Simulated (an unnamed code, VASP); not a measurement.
**Two plane-wave programs on BaCu3**

Contents of INCAR:

```
ALGO = Normal
EDIFF = 1E-6
ENCUT = 820
GGA = PS
GGA_COMPAT = F
ISIF = 2
ISMEAR = 0
LASPH = T
LCHARG = F
LREAL = F
LWAVE = F
NBANDS = 42
NELM = 120
PREC = Accurate
SIGMA = 0.05
```

Contents of KPOINTS:

```
k-points
0
Gamma
  8 8 8
```

Contents of POSCAR:

```
BaCu3
1.0
    4.3657023859      0.0000000000      0.0000000000
    0.0000000000      4.3657023859      0.0000000000
    0.0000000000      0.0000000000      4.3657023859
Ba Cu
1 3
Direct
    0.0000000000      0.0000000000      0.0000000000
    0.0000000000      0.5000000000      0.5000000000
    0.5000000000      0.5000000000      0.0000000000
    0.5000000000      0.0000000000      0.5000000000
```

Input for the unnamed code:

```yaml
crystal:
  lattice:
    - [4.3657023859, 0.0, 0.0]
    - [0.0, 4.3657023859, 0.0]
    - [0.0, 0.0, 4.3657023859]
  atoms:
    - { symbol: Ba, position: [0.0, 0.0, 0.0] }
    - { symbol: Cu, position: [0.0, 0.5, 0.5] }
    - { symbol: Cu, position: [0.5, 0.5, 0.0] }
    - { symbol: Cu, position: [0.5, 0.0, 0.5] }
basis:
  ecutwfc: 420
  ecutrho_ratio: 4
kpoints:
  mp_grid: { grid: [8, 8, 8] }
hamiltonian:
  xc: pbesol
scf:
  occupations: { method: gaussian, width: 0.05 }
output:
  forces: true
  stress: true
  eigenvalues: true
```

Alike in both runs: task single point; functional PBEsol; k mesh 8 × 8 × 8; occupations gaussian, width 0.05 eV; no spin polarisation.

|  | VASP | unnamed code |
| --- | --- | --- |
| version | VASP 6.6.1 | unnamed code |
| potentials or method | VASP PAW PBE potentials, release 64 (Ba_sv, Cu_sv_GW) | scalar-relativistic, plane waves, PAW |
| plane-wave cutoff (eV) | 820 | 420 |
| valence electrons in the cell | 67 | 67 |

|  | VASP | unnamed code | unnamed code less VASP |
| --- | --- | --- | --- |
| gap on the k mesh at the Fermi level (eV) | none | none | - |
| pressure (GPa) | -1.2 | -1.5 | -0.29 |

VASP's potentials were made for PBE, not for PBEsol. A gap of «none» marks a metal or a gap that the smearing closes.

Spin-orbit coupling is off throughout.
